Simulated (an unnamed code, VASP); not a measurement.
One calculation of Ge, two programs

```
Ge
1.0
     3.97524    0.00000    0.00000
     0.00000    3.97524    0.00000
     0.00000    0.00000   23.02730
Ge
6
Direct
  0.75000 0.00000 0.34666
  0.25000 0.00000 0.40779
  0.25000 0.50000 0.46931
  0.75000 0.50000 0.53069
  0.75000 0.00000 0.59221
  0.25000 0.00000 0.65334
```

Alike in both runs: functional LDA; k mesh 8 × 8 × 1; occupations fermi-dirac, width 0.02 eV; no spin polarisation.

The unnamed code relaxed the structure, and its values are those at the end. VASP's run is a single point on that final structure, the one shown.

|  | VASP | unnamed code |
| --- | --- | --- |
| version | VASP 6.6.1 | unnamed code |
| potentials or method | VASP PAW LDA potentials, release 64 (Ge_d) | PAW with the unnamed code's default frozen-core files, scalar-relativistic |
| plane-wave cutoff (eV) | 520 | 420 |
| valence electrons in the cell | 84 | 84 |

VASP gave:

| Quantity | Value |
| --- | --- |
| rms of the force components (eV/Å) | 0.005 |

Problem. What did the unnamed code give for the same quantities?

Solution. rms of the force components (eV/Å): 0.002.

LDA's correlation is that of Perdew and Zunger in VASP and of Perdew and Wang (1992) in the unnamed code. The unnamed code's warnings: stress scf threshold loose.

How long it took:

|  | unnamed code | VASP |
| --- | --- | --- |
| wall time | 22 s | not given |
| run on | 2 threads | 1 core |
| processor | Intel Xeon 6975P-C (Granite Rapids) | Intel Xeon 8259CL |
| launch command | `dft run input.yaml --threads 2 --pin off --max-ram 4096MiB --backend cpu --events-out ev --progress --plain --runs-dir out` | `mpirun -np 1 vasp_std > vasp.out` |

Each run was timed once on a shared host, so it is rough. The unnamed code's time covers its whole relaxation, of 3 steps. The unnamed code was a development build.
